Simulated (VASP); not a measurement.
# Mg (R-3m) in VASP: notebook, part 2 of 2

VASP 6.6.1. Earlier steps stand in the parts before.

## (3) Single point, LDA (equal xy, yz and zx shear strains of +1 %)

File INCAR:

```
  PREC = Accurate
  ENCUT = 520
  EDIFF = 1E-6
  ISMEAR = -1
  SIGMA = 0.03
  LREAL = False
  LASPH = True
  NELM = 60
  ALGO = Normal
  ISIF = 2
  LWAVE = False
  LCHARG = True
  LELF = True
  LVHAR = True
  NBANDS = 7
```

File KPOINTS:

```
regular mesh
0
Gamma
  16 16 16
```

File POSCAR:

```
Mg
1.0
    0.0224425600      2.2554772800      2.2554772800
    2.2554772800      0.0224425600      2.2554772800
    2.2554772800      2.2554772800      0.0224425600
Mg
1
Direct
    0.0000000000      0.0000000000      0.0000000000
```

Potentials or basis: VASP PAW LDA potentials, release 64 (Mg).

On the command line:

```console
> cat potpaw_LDA.64/Mg/POTCAR > POTCAR
> mpirun -np 1 vasp_std > vasp.out
```

Run time: 16 s. Hardware: 1 thread of Intel Xeon 8481C, shared host; peak memory 0.18 GiB.

Results (log left out):

```
Free energy            : -1.7896 eV
Pressure               : -1.7 GPa
Band gap on the k mesh : zero (bands 1 and 2 overlap by 2.90 eV)
```

Stress tensor (GPa, compression positive):
```
-1.66 -0.17 -0.17
-0.17 -1.66 -0.17
-0.17 -0.17 -1.66
```

Levels at points of the mesh, in eV from the Fermi level:
| k point | band 1 | band 2 | band 3 | band 4 |
| --- | --- | --- | --- | --- |
| (0.00, 0.00, 0.00) | -6.96 | 12.14 | 12.54 | 12.54 |
| (0.50, 0.00, 0.00) | -1.66 | -1.26 | 11.16 | 11.43 |
| (0.50, 0.50, 0.00) | -0.20 | 0.81 | 6.16 | 6.82 |
| (0.50, 0.50, 0.50) | -1.76 | -1.45 | 11.48 | 11.48 |

Caveat: the cell differs from its parent crystal (equal xy, yz and zx shear strains of +1 %).

## (4) Single point, LDA (equal xy, yz and zx shear strains of -2 %)

File INCAR:

```
  PREC = Accurate
  ENCUT = 520
  EDIFF = 1E-7
  ISMEAR = -1
  SIGMA = 0.03
  LREAL = F
  LASPH = T
  NELM = 80
  ALGO = Normal
  ISIF = 2
  LWAVE = F
  LCHARG = F
  GGA = CA
  NBANDS = 7
```

File KPOINTS:

```
Automatic mesh
0
Gamma
  16 16 16
```

File POSCAR:

```
Mg
1.0
   -0.0448851200      2.2218134400      2.2218134400
    2.2218134400     -0.0448851200      2.2218134400
    2.2218134400      2.2218134400     -0.0448851200
Mg
1
Direct
    0.0000000000      0.0000000000      0.0000000000
```

Potentials or basis: VASP PAW LDA potentials, release 64 (Mg).

On the command line:

```console
> cat potpaw_LDA.64/Mg/POTCAR > POTCAR
> mpirun -np 1 vasp_std > vasp.out
```

OUTCAR:

```text
PREC = Accurate
   ENCUT = 520
   EDIFF = 1E-7
   ISMEAR = -1
   LREAL = F
   LASPH = T
   NELM = 80
   ISIF = 2
   GGA = CA

 ion  position               nearest neighbor table
   1  0.000  0.000  0.000-

  LATTYP: Found a trigonal (rhomboedric) cell.
 ALAT       =     3.1424392752
 COS(alpha) =     0.4797000918

  Lattice vectors:

 A1 = (  -0.0448851200,   2.2218134400,   2.2218134400)
 A2 = (   2.2218134400,  -0.0448851200,   2.2218134400)
 A3 = (   2.2218134400,   2.2218134400,  -0.0448851200)

Analysis of symmetry for initial positions (statically):
=====================================================================
 Subroutine PRICEL returns:
 Original cell was already a primitive cell.

 Routine SETGRP: Setting up the symmetry group for a
 trigonal (rhombohedral) supercell.

 Subroutine GETGRP returns: Found 12 space group operations
 (whereof 12 operations were pure point group operations)
 out of a pool of 12 trial point group operations.

The static configuration has the point symmetry D_3d.

Analysis of symmetry for dynamics (positions and initial velocities):
=====================================================================
 Subroutine PRICEL returns:
 Original cell was already a primitive cell.

 Routine SETGRP: Setting up the symmetry group for a
 trigonal (rhombohedral) supercell.

 Subroutine GETGRP returns: Found 12 space group operations
 (whereof 12 operations were pure point group operations)
 out of a pool of 12 trial point group operations.

The dynamic configuration has the point symmetry D_3d.

 Subroutine INISYM returns: Found 12 space group operations
 (whereof 12 operations are pure point group operations),
 and found     1 'primitive' translations

----------------------------------------------------------------------------------------

                                     Primitive cell
[... 106 lines left out ...]
   IALGO  =     38    algorithm
   IMIX   =      4    mixing-type and parameters
     AMIX     =   0.40;   BMIX     =  1.00
     AMIX_MAG =   1.60;   BMIX_MAG =  1.00
  volume/ion in A,a.u.               =      22.60       152.51
  Fermi-wavevector in a.u.,A,eV,Ry     =   0.729535  1.378621  7.241312  0.532221
  Thomas-Fermi vector in A             =   1.821281
   LORBIT       =      0    0 simple, 1 ext, 2 COOP (PROOUT), +10 PAW based schemes
   GGA     = CA    functional components
   LHFCALC =     F    Hartree Fock is set to
   AEXX    =    0.0000 exact exchange contribution
   IVDW    =     0    specifies the selected vdW correction
   LEPSILON=     F    determine dielectric tensor
   LRPA    =     F    only Hartree local field effects (RPA)
 non-spin polarized calculation
  energy-cutoff  :      520.00
  volume of cell :       22.60
 maximum number of plane-waves:       621
   NGX = 11   NGY = 11   NGZ = 11

 number of electron       2.0000000 magnetization

 Free energy of the ion-electron system (eV)
  ---------------------------------------------------
  ext. energy  EPLUGINS =         0.00000000
  ---------------------------------------------------
  free energy    TOTEN  =        -1.78879565 eV

  energy without entropy =       -1.78744089  energy(sigma->0) =       -1.78811827

 E-fermi :   2.5238     XC(G=0):  -8.7303

 val. band max:        2.4966261002   @ k =  -0.3750  -0.3750   0.3125
 cond. band min:       2.5252659731   @ k =  -0.3125   0.3750   0.3125
 fundamental gap:      0.0286398730
 Fermi energy:         2.5237535380

 k-point     1 :       0.0000    0.0000    0.0000
  band No.  band energies     occupation
      1      -4.4366      2.00000
      2      14.6760      0.00000
      3      14.6760      0.00000
      4      15.4587      0.00000
      5      16.5239      0.00000
      6      16.5239      0.00000
      7      16.9373      0.00000
[... 221 lines left out ...]
 k-point    24 :      -0.0625    0.0625    0.0000
  band No.  band energies     occupation
      1      -4.2077      2.00000
      2      12.4220      0.00000
      3      13.2651      0.00000
      4      15.4028      0.00000
      5      16.8186      0.00000
      6      17.8049      0.00000
      7      18.0184      0.00000

 [... further k-points ...]

------------------------ aborting loop because EDIFF is reached ----------------------------------------

  FORCE on cell =-STRESS in cart. coord.  units (eV):
  Direction    XX          YY          ZZ          XY          YZ          ZX
  --------------------------------------------------------------------------------------
  -------------------------------------------------------------------------------------
  Total       -0.2287908     -0.2287908     -0.2287908      0.0552577      0.0552577      0.0552577
  in kB      -16.2193366    -16.2193366    -16.2193366      3.9173077      3.9173077      3.9173077
  external PRESSURE =     -16.2193366 kB  Pullay stress =       0.0000000 kB

 VOLUME and BASIS-vectors are now :
 -----------------------------------------------------------------------------
  energy-cutoff  :      520.00
  volume of cell :       22.60
      direct lattice vectors                 reciprocal lattice vectors
    -0.044885120  2.221813440  2.221813440    -0.218334263  0.222836000  0.222836000
     2.221813440 -0.044885120  2.221813440     0.222836000 -0.218334263  0.222836000
     2.221813440  2.221813440 -0.044885120     0.222836000  0.222836000 -0.218334263

 POSITION                                       TOTAL-FORCE (eV/Angst)
 -----------------------------------------------------------------------------------
      0.00000      0.00000      0.00000         0.000000      0.000000      0.000000
 -----------------------------------------------------------------------------------
    total drift:                               -0.000000      0.000000     -0.000000

  FREE ENERGIE OF THE ION-ELECTRON SYSTEM (eV)
  ---------------------------------------------------
  free  energy   TOTEN  =        -1.7887956550 eV

  energy  without entropy=       -1.7874408934  energy(sigma->0) =       -1.78811827
```

Run time: 23 s. Hardware: 1 thread of Intel Xeon 8481C, shared host; peak memory 0.18 GiB.

What came out:

| Item | Value |
| --- | --- |
| Free energy | -1.7888 eV |
| Pressure | -1.6 GPa |
| Band gap on the k mesh | zero (bands 1 and 2 overlap by 2.82 eV) |

Caveat: the cell differs from its parent crystal (equal xy, yz and zx shear strains of -2 %).

## (5) Summary

```csv
cell,gap on the mesh (eV),pressure (GPa)
"a = 3.222 Å, angles 58.0°, 1 atom",none,-1.5
"a = 3.190 Å, angles 59.3°, 1 atom",none,-1.7
"a = 3.142 Å, angles 61.3°, 1 atom",none,-1.6
```

Alike in all rows: task single point; level LDA; potentials or basis VASP PAW LDA potentials, release 64 (Mg); no spin polarisation; k mesh 16 × 16 × 16; cutoff (eV) 520; smearing fermi-dirac 0.03 eV.

Absolute energies hang on the potentials; compare differences alone.

The gap in the log of VASP goes by the Fermi energy; the results here count the filled bands.